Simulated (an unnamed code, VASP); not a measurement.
# Mg5ZnO6: VASP beside the unnamed code

```
CELL_PARAMETERS angstrom
3.31120 0.00000 0.00000
-1.65560 2.86759 0.00000
0.00000 0.00000 16.22152
ATOMIC_POSITIONS crystal
Mg 0.33333 0.66667 0.83333
Mg 0.66667 0.33333 0.16667
Mg 0.33333 0.66667 0.33333
Mg 0.00000 0.00000 0.50000
Mg 0.66667 0.33333 0.66667
Zn 0.00000 0.00000 0.00000
O 0.66667 0.33333 0.91667
O 0.33333 0.66667 0.08333
O 0.00000 0.00000 0.25000
O 0.66667 0.33333 0.41667
O 0.33333 0.66667 0.58333
O 0.00000 0.00000 0.75000
```

Alike in both runs: task relaxation of cell and atoms; functional PBE; k mesh 6 × 6 × 1; occupations gaussian, width 0.1 eV; no spin polarisation.

|  | VASP | unnamed code |
| --- | --- | --- |
| version | VASP 6.6.1 | unnamed code |
| potentials or method | VASP PAW PBE potentials, release 64 (Mg, Zn, O) | scalar-relativistic, plane waves, PAW |
| plane-wave cutoff (eV) | 600 | 420 |
| valence electrons in the cell | 58 | 98 |

|  | VASP | unnamed code | unnamed code less VASP |
| --- | --- | --- | --- |
| gap on the k mesh at the Fermi level, each at its own relaxed structure (eV) | 3.31 | 3.30 | -0.003 |
| relaxed volume (Å³/atom) | 9.67 | 9.71 | +0.045 |
| relaxed length of the cell vector where the two differ most in proportion (Å) | 3.014 | 3.019 | +0.0049 |

VASP's potentials hold 58 valence electrons a cell and the unnamed code's 98, so a difference there can come from the potentials and not from the codes.

Noted on VASP's run: the volume moved by over 15 %.

How long it took:

|  | VASP | unnamed code |
| --- | --- | --- |
| wall time | not given | 64 s |
| run on | 1 core | 1 thread |
| processor | Intel Xeon 8259CL | Intel Xeon at 2.5 GHz (Skylake/Cascade Lake) |
| launch command | `mpirun -np 1 vasp_std > vasp.out` | `dft run input.yaml --threads 1 --pin off --max-ram 2560MiB --backend cpu --events-out ev --progress --plain --runs-dir out` |

Each time is that of a single run on a shared host, so it is rough. The unnamed code's time covers its whole relaxation, of 8 steps. The unnamed code was a development build.
